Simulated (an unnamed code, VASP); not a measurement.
## In in VASP and in the unnamed code

The input POSCAR:

```
In
1.0
    3.2123895088      0.0000000000      0.0000000000
   -1.6061947544      2.7820109215      0.0000000000
    0.0000000000      0.0000000000      3.0015764473
In
1
Direct
    0.0000000000      0.0000000000      0.0000000000
```

Contents of INCAR.step1:

```
PREC = Accurate ; ENCUT = 550
ISMEAR = 0 ; SIGMA = 0.1
LREAL = F ; LASPH = T
NELM = 120 ; GGA = PE
ALGO = Normal ; EDIFF = 1E-5
LWAVE = T ; LCHARG = F
GGA_COMPAT = F ; IBRION = 2
ISIF = 3 ; EDIFFG = -0.005
NELMIN = 4 ; NSW = 100
```

The input INCAR.step2:

```
PREC = Accurate ; ENCUT = 550
EDIFF = 1E-7 ; ISMEAR = 0
SIGMA = 0.1 ; LREAL = F
LASPH = T ; NELM = 120
ALGO = Normal ; ISIF = 3
LWAVE = F ; LCHARG = F
METAGGA = R2SCAN ; LMIXTAU = T
IBRION = 2 ; NSW = 100
EDIFFG = -0.01 ; ISTART = 1
GGA_COMPAT = F ; NELMIN = 4
```

KPOINTS

```
regular mesh
0
Gamma
  21 21 18
```

Input for the unnamed code:

```yaml
crystal:
  lattice:
    - [3.2123895088, 0.0, 0.0]
    - [-1.6061947544, 2.7820109215, 0.0]
    - [0.0, 0.0, 3.0015764473]
  atoms:
    - { symbol: In, position: [0.0, 0.0, 0.0] }
basis:
  ecutwfc: 500
kpoints:
  mp_grid: { grid: [21, 21, 18] }
hamiltonian:
  xc: r2scan
scf:
  occupations: { method: gaussian, width: 0.1 }
output:
  forces: true
  stress: true
  eigenvalues: true
relax:
  adjacent_minimum: "off"
  f_tol: 0.01
  max_steps: 80
  cell: { stress_tol: 0.05 }
```

Alike in both runs: task relaxation of cell and atoms; functional r2SCAN; k mesh 21 × 21 × 18; occupations gaussian, width 0.1 eV; no spin polarisation.

|  | VASP | unnamed code |
| --- | --- | --- |
| version | VASP 6.6.1 | unnamed code |
| potentials or method | VASP PAW PBE potentials, release 64 (In_d) | scalar-relativistic, plane waves, PAW |
| plane-wave cutoff (eV) | 550 | 500 |
| valence electrons in the cell | 13 | 13 |

```csv
,VASP,unnamed code,unnamed code less VASP
"gap on the k mesh at the Fermi level, each at its own relaxed structure (eV)",none,none,-
relaxed volume (Å³/atom),27.10,27.07,-0.033
relaxed length of the cell vector where the two differ most in proportion (Å),3.202,3.199,-0.0024
```

VASP's potentials were made for PBE, not for r2SCAN. A gap of «none» marks a metal or a gap that the smearing closes.
